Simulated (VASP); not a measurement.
# BAu12F3 in VASP: single point with PBE+D3(BJ)

Aim: the single point of BAu12F3 with PBE+D3(BJ).

Program: VASP 6.6.1. These are calculated values, not measurements. Logs are shortened: lines on timing, memory, paths and dates and some standing lists are left out, and cuts for length are marked.

### 1 The cell of the first run

The cell holds a slab with vacuum, 16 atoms: a = 5.803 Å, b = 5.803 Å, c = 22.738 Å, α = 90.00°, β = 90.00°, γ = 120.00°.

### 2 Single point, PBE+D3(BJ)

INCAR

```
PREC     = Accurate       # precision mode
ENCUT    = 520            # plane-wave cutoff, eV
EDIFF    = 1E-6           # SCF threshold, eV
ISMEAR   = 0              # smearing method
SIGMA    = 0.1            # smearing width, eV
LREAL    = Auto         
LASPH    = True           # aspherical terms in the spheres
NELM     = 120            # most SCF steps
ALGO     = Normal         # electronic algorithm
ISIF     = 2              # what is computed and relaxed
LWAVE    = False          # write WAVECAR
LCHARG   = False          # write CHGCAR
LDIPOL   = True         
IDIPOL   = 3            
DIPOL    = 0.5 0.5 0.527
GGA      = PE             # functional
IVDW     = 12             # dispersion correction
NBANDS   = 140            # bands
GGA_COMPAT= False        
NELMDL   = -8
```

KPOINTS

```
Automatic mesh
0
Gamma
  4 4 1
```

POSCAR

```
BAu12F3
1.0
    5.8027911561      0.0000000000      0.0000000000
   -2.9013955780      5.0253645540      0.0000000000
    0.0000000000      0.0000000000     22.7379591388
Au B F
12 1 3
Direct
    0.3333333333      0.1666666667      0.3518345666
    0.3333333333      0.6666666667      0.3518345666
    0.8333333333      0.1666666667      0.3518345666
    0.8333333333      0.6666666667      0.3518345666
    0.6666438233      0.3333190322      0.4617012395
    0.6666752089      0.8333561767      0.4617012395
    0.1666666667      0.3333333333      0.4614575930
    0.1666809678      0.8333247911      0.4617012395
   -0.0000701270      0.4997955030      0.5712927021
    0.0002044970      0.0001343700      0.5712927021
    0.4998656300      0.5000701270      0.5712927021
    0.5000000000      0.0000000000      0.5718368917
    0.1666666667      0.3333333333      0.7211254782
   -0.0466139572      0.0924324357      0.7215752885
    0.1390463930      0.5466139572      0.7215752885
    0.4075675643      0.3609536070      0.7215752885
```

Potentials or basis: VASP PAW PBE potentials, release 64 (Au_sv_GW, B, F).

Run with:

```sh
> cat potpaw_PBE.64/Au_sv_GW/POTCAR potpaw_PBE.64/B/POTCAR potpaw_PBE.64/F/POTCAR > POTCAR
> mpirun -np 1 vasp_std > vasp.out
```

OUTCAR:

```text
PREC = Accurate
   ENCUT = 520
   EDIFF = 1E-6
   ISMEAR = 0
   LREAL = Auto
   LASPH = True
   NELM = 120
   ISIF = 2
   GGA = PE
   IVDW = 12
   NELMDL = -8
 IVDW          = 12

 ion  position               nearest neighbor table
   1  0.333  0.167  0.352-   2 2.90   2 2.90   4 2.90   4 2.90   3 2.90   3 2.90   7 3.00   5 3.01
                             8 3.01
   2  0.333  0.667  0.352-   1 2.90   1 2.90   3 2.90   3 2.90   4 2.90   4 2.90   7 3.00   8 3.01
                             6 3.01
   3  0.833  0.167  0.352-   4 2.90   4 2.90   2 2.90   2 2.90   1 2.90   1 2.90   7 3.00   6 3.01
                             5 3.01
   4  0.833  0.667  0.352-   3 2.90   3 2.90   1 2.90   1 2.90   2 2.90   2 2.90   6 3.01   5 3.01
                             8 3.01
   5  0.667  0.333  0.462-   6 2.90   8 2.90   7 2.90   7 2.90   6 2.90   8 2.90   9 3.00  11 3.00
                             1 3.01   3 3.01   4 3.01  12 3.01
   6  0.667  0.833  0.462-   5 2.90   8 2.90   7 2.90   7 2.90   5 2.90   8 2.90  11 3.00  10 3.00
                             3 3.01   2 3.01   4 3.01  12 3.01
   7  0.167  0.333  0.461-   5 2.90   6 2.90   8 2.90   8 2.90   6 2.90   5 2.90   1 3.00   2 3.00
                             3 3.00  10 3.01  11 3.01   9 3.01
   8  0.167  0.833  0.462-   5 2.90   6 2.90   7 2.90   7 2.90   5 2.90   6 2.90  10 3.00   9 3.00
                             2 3.01   1 3.01   4 3.01  12 3.01
   9  1.000  0.500  0.571-  10 2.90  11 2.90  12 2.90  12 2.90  10 2.90  11 2.90   5 3.00   8 3.00
                             7 3.01
  10  0.000  0.000  0.571-   9 2.90  11 2.90  12 2.90  12 2.90   9 2.90  11 2.90   8 3.00   6 3.00
                             7 3.01
  11  0.500  0.500  0.571-  10 2.90   9 2.90  12 2.90  12 2.90  10 2.90   9 2.90   6 3.00   5 3.00
                             7 3.01
  12  0.500  0.000  0.572-  11 2.90   9 2.90  10 2.90  11 2.90   9 2.90  10 2.90   5 3.01   6 3.01
                             8 3.01
  13  0.167  0.333  0.721-  15 1.33  14 1.33  16 1.33
  14  0.953  0.092  0.722-  13 1.33
  15  0.139  0.547  0.722-  13 1.33
  16  0.408  0.361  0.722-  13 1.33

  LATTYP: Found a hexagonal cell.
 ALAT       =     5.8027911561
 C/A-ratio  =     3.9184520909

  Lattice vectors:

 A1 = (   5.8027911561,   0.0000000000,   0.0000000000)
 A2 = (  -2.9013955780,   5.0253645540,   0.0000000000)
 A3 = (   0.0000000000,   0.0000000000,  22.7379591388)

Analysis of symmetry for initial positions (statically):
=====================================================================
 Subroutine PRICEL returns:
 Original cell was already a primitive cell.

 Routine SETGRP: Setting up the symmetry group for a
 hexagonal supercell.

 Subroutine GETGRP returns: Found  3 space group operations
 (whereof  1 operations were pure point group operations)
 out of a pool of 24 trial point group operations.

The static configuration has the point symmetry C_1 .
 The point group associated with its full space group is C_3 .

Analysis of symmetry for dynamics (positions and initial velocities):
=====================================================================
 Subroutine PRICEL returns:
 Original cell was already a primitive cell.

 Routine SETGRP: Setting up the symmetry group for a
 hexagonal supercell.

 Subroutine GETGRP returns: Found  3 space group operations
 (whereof  1 operations were pure point group operations)
 out of a pool of 24 trial point group operations.

The dynamic configuration has the point symmetry C_1 .
 The point group associated with its full space group is C_3 .

 Subroutine INISYM returns: Found  3 space group operations
 (whereof  1 operations are pure point group operations),
 and found     1 'primitive' translations

----------------------------------------------------------------------------------------

                                     Primitive cell

  volume of cell :     663.0648

  direct lattice vectors                    reciprocal lattice vectors
     5.802791156  0.000000000  0.000000000     0.172330862  0.099495269  0.000000000
    -2.901395578  5.025364554  0.000000000     0.000000000  0.198990539  0.000000000
     0.000000000  0.000000000 22.737959139     0.000000000  0.000000000  0.043979321

  length of vectors
[... 40 lines left out ...]

 KPOINTS: Automatic mesh

Automatic generation of k-mesh.
 Grid dimensions read from file:
 generate k-points for:    4    4    1

 Generating k-lattice:

  Cartesian coordinates                     Fractional coordinates (reciprocal lattice)
     0.043082715  0.024873817  0.000000000     0.250000000 -0.000000000  0.000000000
     0.000000000  0.049747635  0.000000000     0.000000000  0.250000000  0.000000000
     0.000000000  0.000000000  0.043979321     0.000000000  0.000000000  1.000000000

  Length of vectors
     0.049747635  0.049747635  0.043979321

  Shift w.r.t. Gamma in fractional coordinates (k-lattice)
     0.000000000  0.000000000  0.000000000

 Subroutine IBZKPT returns following result:
 ===========================================

 Found      4 irreducible k-points:

 Following reciprocal coordinates:
            Coordinates               Weight
  0.000000  0.000000  0.000000      1.000000
  0.250000  0.000000  0.000000      6.000000
  0.500000  0.000000  0.000000      3.000000
  0.250000  0.250000  0.000000      6.000000
   k-points           NKPTS =      4   k-points in BZ     NKDIM =      4   number of bands    NBANDS=    140
   number of dos      NEDOS =    301   number of ions     NIONS =     16
   total plane-waves  NPLWV = 414720
   dimension x,y,z NGX =    48 NGY =   48 NGZ =  180
   dimension x,y,z NGXF=    96 NGYF=   96 NGZF=  360
   ions per type =              12   1   3
   NGX,Y,Z   is equivalent  to a cutoff of  13.75, 13.75, 13.16 a.u.
   NGXF,Y,Z  is equivalent  to a cutoff of  27.50, 27.50, 26.32 a.u.
 SYSTEM =  unknown system
   PREC   = accura    normal or accurate (medium, high low for compatibility)
   ISTART =      0    job   : 0-new  1-cont  2-samecut
   ICHARG =      2    charge: 1-file 2-atom 10-const
   ISPIN  =      1    spin polarized calculation?
   LNONCOLLINEAR =      F non collinear calculations
   LSORBIT =      F    spin-orbit coupling
   LASPH  =      T    aspherical Exc in radial PAW
   ENCUT  =  520.0 eV  38.22 Ry    6.18 a.u.  10.79 10.79 42.28*2*pi/ulx,y,z
   NELM   =    120;   NELMIN=  2; NELMDL= -8     # of ELM steps
   EDIFF  = 0.1E-05   stopping-criterion for ELM
   LREAL  =      T    real-space projection
   EDIFFG = 0.1E-04   stopping-criterion for IOM
   NSW    =      0    number of steps for IOM
   IBRION =     -1    ionic relax: 0-MD 1-quasi-New 2-CG
   NFREE  =      0    steps in history (QN), initial steepest desc. (CG)
   ISIF   =      2    stress and relaxation
   ISYM   =      2    0-nonsym 1-usesym 2-fastsym
   POTIM  = 0.5000    time-step for ionic-motion
   TEBEG  =    0.0;   TEEND  =   0.0 temperature during run
   PSTRESS=    0.0 pullay stress
   NELECT =     252.0000    total number of electrons
   NUPDOWN=      -1.0000    fix difference up-down
   EMIN   =  10.00;   EMAX   =-10.00  energy-range for DOS
   EFERMI =   0.00;   METHOD = LEGACY
   ISMEAR =     0;   SIGMA  =   0.10  broadening in eV -4-tet -1-fermi 0-gaus
   EFERMI_NEDOS =   21; number of points for ismear=-14 and -15
   IALGO  =     38    algorithm
   IMIX   =      4    mixing-type and parameters
     AMIX     =   0.40;   BMIX     =  1.00
     AMIX_MAG =   1.60;   BMIX_MAG =  1.00
  volume/ion in A,a.u.               =      41.44       279.66
  Fermi-wavevector in a.u.,A,eV,Ry     =   1.185832  2.240897 19.132465  1.406197
  Thomas-Fermi vector in A             =   2.322017
   LORBIT       =      0    0 simple, 1 ext, 2 COOP (PROOUT), +10 PAW based schemes
   GGA     = PE    functional components
   LHFCALC =     F    Hartree Fock is set to
   AEXX    =    0.0000 exact exchange contribution
   IVDW    =    12    specifies the selected vdW correction
   LEPSILON=     F    determine dielectric tensor
   LRPA    =     F    only Hartree local field effects (RPA)
 non-spin polarized calculation
 Gauss-broadening in eV      SIGMA  =   0.10
  energy-cutoff  :      520.00
  volume of cell :      663.06
 maximum number of plane-waves:     17941
 NGX is ok and might be reduce to    48
   NGX = 21   NGY = 21   NGZ = 85

 dipolmoment           0.000000      0.000000      0.004778 electrons x Angstroem

 number of electron     252.0000045 magnetization

 dipolmoment           0.000000      0.000000     -0.012709 electrons x Angstroem

 Free energy of the ion-electron system (eV)
  ---------------------------------------------------
  ext. energy  EPLUGINS =         0.00000000
  ---------------------------------------------------
  free energy    TOTEN  =       -52.10494865 eV

  energy without entropy =      -52.06491363  energy(sigma->0) =      -52.08493114

 E-fermi :  -0.5255     XC(G=0):  -5.6604

 val. band max:       -0.7286682058   @ k =   0.5000   0.0000   0.0000
 cond. band min:      -0.4623761940   @ k =   0.5000   0.0000   0.0000
 fundamental gap:      0.2662920118
 Fermi energy:        -0.5255102480

 k-point     1 :       0.0000    0.0000    0.0000
  band No.  band energies     occupation
      1    -106.1218      2.00000
      2    -106.1154      2.00000
      3    -106.1154      2.00000
      4    -106.1110      2.00000
      5    -105.7975      2.00000
      6    -105.7917      2.00000
[... 553 lines left out ...]
    137       4.3741      0.00000
    138       4.7123      0.00000
 [bands above 138 left out]

------------------------ aborting loop because EDIFF is reached ----------------------------------------

 vacuum level on the upper side and lower side of the slab       (xc-potential included)        -0.233        -0.146

 Edisp (eV)   -5.49089

 E8    (eV) :    -2.5281

  FORCE on cell =-STRESS in cart. coord.  units (eV):
  Direction    XX          YY          ZZ          XY          YZ          ZX
  --------------------------------------------------------------------------------------
  -------------------------------------------------------------------------------------
  Total     -18.15734   -18.15734    -1.83352    -0.00000    -0.00000     0.00000
  in kB     -43.87396   -43.87396    -4.43037    -0.00000    -0.00000     0.00000
  external pressure =      -30.73 kB  Pullay stress =        0.00 kB

 VOLUME and BASIS-vectors are now :
 -----------------------------------------------------------------------------
  energy-cutoff  :      520.00
  volume of cell :      663.06
      direct lattice vectors                 reciprocal lattice vectors
     5.802791156  0.000000000  0.000000000     0.172330862  0.099495269  0.000000000
    -2.901395578  5.025364554  0.000000000     0.000000000  0.198990539  0.000000000
     0.000000000  0.000000000 22.737959139     0.000000000  0.000000000  0.043979321

 POSITION                                       TOTAL-FORCE (eV/Angst)
 -----------------------------------------------------------------------------------
      1.45070      0.83756      8.00000         0.002580     -0.001471      0.000482
     -0.00000      3.35024      8.00000        -0.000016      0.002970      0.000482
      4.35209      0.83756      8.00000        -0.002564     -0.001499      0.000482
      2.90140      3.35024      8.00000        -0.000000      0.000000      0.004950
      2.90130      1.67505     10.49814         0.000165     -0.000721     -0.001588
      1.45068      4.18792     10.49814        -0.000707      0.000217     -0.001588
[... 8 lines left out ...]
     -0.77909      2.74693     16.40715        -0.128428      0.183232      0.009389
      1.31776      1.81392     16.40715         0.222897      0.019606      0.009389
 -----------------------------------------------------------------------------------
    total drift:                                0.000016     -0.000011     -0.008011

  FREE ENERGIE OF THE ION-ELECTRON SYSTEM (eV)
  ---------------------------------------------------
  free  energy   TOTEN  =       -57.5958364789 eV

  energy  without entropy=      -57.5558014542  energy(sigma->0) =      -57.57581897

 vacuum level on the upper side and lower side of the slab         4.468         4.539
```

It took 30 min on 1 thread of Intel Xeon Platinum 8375C at 2.90GHz (Ice Lake), shared host; peak memory 0.92 GiB.

Results:

- Free energy: -57.5958 eV
- Largest force: 0.224 eV/Å
- Band gap on the k mesh: zero (bands 126 and 127 overlap by 0.74 eV)
- Dispersion energy per atom: -0.343 eV

Forces on the atoms (eV/Å):
```
Au   0.003 -0.001  0.000
Au   0.000  0.003  0.000
Au  -0.003 -0.001  0.000
Au   0.000  0.000  0.005
Au   0.000 -0.001 -0.002
Au  -0.001  0.000 -0.002
Au   0.000  0.000  0.008
Au   0.001  0.001 -0.002
Au  -0.003  0.000 -0.002
Au   0.001 -0.003 -0.002
Au   0.002  0.002 -0.002
Au   0.000  0.000 -0.002
B    0.000  0.000 -0.031
F   -0.094 -0.203  0.009
F   -0.128  0.183  0.009
F    0.223  0.020  0.009
```

Caveat: spin-orbit coupling is left out, which moves the levels of the heavy elements.

The gap in the log of VASP goes by the Fermi energy; the results here count the filled bands.